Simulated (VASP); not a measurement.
A run of VASP 6.6.1:

The input INCAR:

```
ALGO     = Normal         # electronic algorithm
EDIFF    = 1E-6           # SCF threshold, eV
ENCUT    = 500            # plane-wave cutoff, eV
GGA      = CA             # functional
GGA_COMPAT= False        
ISIF     = 2              # what is computed and relaxed
ISMEAR   = 0              # smearing method
LASPH    = True           # aspherical terms in the spheres
LCHARG   = False          # write CHGCAR
LREAL    = False          # projectors in reciprocal space
LWAVE    = False          # write WAVECAR
NBANDS   = 13             # bands
NELM     = 120            # most SCF steps
PREC     = Accurate       # precision mode
SIGMA    = 0.1            # smearing width, eV
```

Contents of KPOINTS:

```
k-points
0
Gamma
  6 6 6
```

Contents of POSCAR:

```
Sn
1.0
   -1.8946518192      1.8946518192      1.8946518192
    1.8946518192     -1.8946518192      1.8946518192
    1.8946518192      1.8946518192     -1.8946518192
Sn
1
Direct
    0.0000000000      0.0000000000      0.0000000000
```

Potentials or basis: VASP PAW LDA potentials, release 64 (Sn_d).

The run is started by

```sh
$ cat potpaw_LDA.64/Sn_d/POTCAR > POTCAR
$ mpirun -np 1 vasp_std > vasp.out
```

Hardware: 1 thread of Intel Xeon 8481C (shared host).

Problem. Estimate the wall time of this run.

Solution. Run time: 3.1 s on 1 thread of Intel Xeon 8481C (shared host), peak memory 0.12 GiB. Counts: scf iterations 10, k points 16.
